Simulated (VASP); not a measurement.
**RbCl: single point with PBE**

Crystal: RbCl.

```xyz
2
Lattice="0.0000 3.3057 3.3057 3.3057 0.0000 3.3057 3.3057 3.3057 0.0000" Properties=species:S:1:pos:R:3 pbc="T T T"
Rb    0.0000    0.0000    0.0000
Cl    3.3057    3.3057    3.3057
```

- Program: VASP 6.6.1
- Task: single point
- Functional: PBE
- Potentials or basis: VASP PAW PBE potentials, release 64 (Rb_sv, Cl)
- Cutoff: 500 eV
- k mesh: 4 × 4 × 4
- Occupations: gaussian, width 0.01 eV
- Spin: non-collinear spin, zero start, spin-orbit coupling
- Starting moments: [[0.0, 0.0, 0.0], [0.0, 0.0, 0.0]] μB

```
Pressure                                              : 0.6 GPa
Net moment                                            : 0.00 μB per cell
Valence electrons inside the program's atomic spheres : Rb 7.32; Cl 5.15
```

Moments on the atoms (μB; x, y, z):
```
Rb  0.00 0.00 0.00
Cl  0.00 0.00 0.00
```

Run time: 77 s on 1 thread of Intel Xeon 8259CL, on a shared host, peak memory 0.38 GiB.

Caveat: the k points lie up to 0.41 Å⁻¹ apart.
